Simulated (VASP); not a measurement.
Crystal: Ta2Ag.

```xyz
3
Lattice="4.7258 0.0000 0.0000 -2.3629 4.0926 0.0000 0.0000 0.0000 2.8518" Properties=species:S:1:pos:R:3 pbc="T T T"
Ta    0.0000    2.7284    1.4259
Ta    2.3629    1.3642    1.4259
Ag    0.0000    0.0000    0.0000
```

| Quantity | Value |
| --- | --- |
| Program | VASP 6.6.1 |
| Task | relaxation of cell and atoms |
| Functional | PBE |
| Potentials or basis | VASP PAW PBE potentials, release 64 (Ta_pv, Ag) |
| Cutoff | 500 eV |
| k mesh | 6 × 6 × 6 |
| Occupations | gaussian, width 0.1 eV |
| Spin | no spin polarisation |

At the start: pressure 0.2 GPa; volume 18.39 Å³/atom.

**Question.** How do energy, volume and symmetry change on relaxing?

**Answer.** Over 4 steps the energy falls by 12.2 meV/atom and the volume is 18.44 Å³/atom (+0.3 %); space group P6/mmm (No. 191, to 0.1 Å) before and after.

Step by step:
```csv
step,energy change (eV),largest force (eV/Å),pressure (GPa),volume (Å³)
1,0.0000,0.0000,0.17,55.16
2,-0.0335,0.0000,-0.31,55.29
3,-0.0366,0.0000,-0.29,55.33
4,-0.0366,0.0000,-0.30,55.33
```

Final structure:
```
CELL_PARAMETERS angstrom
4.80395 0.00000 0.00000
-2.40197 4.16034 0.00000
0.00000 0.00000 2.76831
ATOMIC_POSITIONS crystal
Ta 0.33333 0.66667 0.50000
Ta 0.66667 0.33333 0.50000
Ag 0.00000 0.00000 0.00000
```

Caveat: the k points lie up to 0.38 Å⁻¹ apart in the final cell, too coarse for converged energies and pressures of a metal.

The PBE cell relaxation behind this (3 atoms in its input) took 1.8 min of wall time on one MPI rank of Intel Xeon 8481C. The command was `mpirun -np 1 vasp_std > vasp.out`. The host was shared with other jobs.
